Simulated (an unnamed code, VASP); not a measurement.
Two plane-wave programs on ZnF2

```
Zn F
1.0
     4.70337    0.00000    0.00000
     0.00000    4.70337    0.00000
     0.00000    0.00000    3.12679
Zn F
2 4
Direct
  0.00000 0.00000 0.00000
  0.50000 0.50000 0.50000
  0.30319 0.30319 0.00000
  0.19681 0.80319 0.50000
  0.80319 0.19681 0.50000
  0.69681 0.69681 0.00000
```

Alike in both runs: task single point; functional PBE; k mesh 6 × 6 × 8; occupations fermi-dirac, width 0.02 eV; no spin polarisation.

|  | VASP | unnamed code |
| --- | --- | --- |
| version | VASP 6.6.1 | unnamed code |
| potentials or method | VASP PAW PBE potentials, release 64 (Zn, F) | plane waves, PAW |
| plane-wave cutoff (eV) | 600 | 420 |
| valence electrons in the cell | 52 | 52 |

```tsv
	VASP	unnamed code	unnamed code less VASP
gap on the k mesh at the Fermi level (eV)	3.51	3.58	+0.077
pressure (GPa)	7.0	6.4	-0.64
traceless stress, the component that is largest in VASP (GPa)	0.78	0.59	-0.191
rms of the force components (eV/Å)	0.020	0.015	-0.0050
```

Atom by atom the forces differ by 0.005 eV/Å (rms over components).

Time and hardware:

- unnamed code: 3.5 s of wall time on 2 threads of an AMD EPYC 7R13 (Zen 3), started by `dft run input.yaml --threads 2 --pin off --max-ram 20275MiB --backend cpu --events-out ev --progress --plain --runs-dir out`.

Each time is that of a single run on a host shared with other jobs, which can slow it. A time includes anything else that the run computed. The unnamed code was a development build.
